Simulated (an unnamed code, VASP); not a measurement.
**One calculation of SiO2, two programs**

```
Si O
1.0
     4.40781    0.00000    0.00000
     0.00000    4.40781    0.00000
     0.00000    0.00000    2.44060
Si O
2 4
Cartesian
  2.2039 2.2039 1.2203
  0.0000 0.0000 0.0000
  3.0609 3.0609 0.0000
  0.8570 3.5508 1.2203
  1.3469 1.3469 0.0000
  3.5508 0.8570 1.2203
```

Alike in both runs: task single point; functional LDA; k mesh 6 × 6 × 10; occupations gaussian, width 0.05 eV; no spin polarisation.

|  | VASP | unnamed code |
| --- | --- | --- |
| version | VASP 6.6.1 | unnamed code |
| potentials or method | VASP PAW LDA potentials, release 64 (Si, O_h), cutoff 910 eV | scalar-relativistic, plane waves, PAW |
| valence electrons in the cell | 32 | 32 |

|  | VASP | unnamed code | unnamed code less VASP |
| --- | --- | --- | --- |
| gap on the k mesh at the Fermi level (eV) | 5.37 | 5.37 | -0.004 |
| least direct gap on the mesh (eV) | 5.37 | 5.37 | -0.004 |
| rms of the force components (eV/Å) | 0.582 | 0.605 | +0.0227 |

LDA's correlation is that of Perdew and Zunger in VASP and of Perdew and Wang (1992) in the unnamed code. Atom by atom the forces differ by 0.023 eV/Å (rms over components).

Noted on VASP's run: the cutoff is short for stress, so the pressure is rough.

Cost of the runs:

|  | VASP | unnamed code |
| --- | --- | --- |
| wall time | not given | 5.2 s |
| run on | 1 core | 2 threads |
| processor | AMD EPYC 7R13 (Zen 3) | Arm Neoverse N1 |
| launch command | `mpirun -np 1 vasp_std > vasp.out` | `dft run input.yaml --threads 2 --pin off --max-ram 4096MiB --backend cpu --events-out ev --progress --plain --runs-dir out` |

Each run was timed once on a host shared with other jobs, which can slow it. A time includes anything else that the run computed. The unnamed code was a development build.
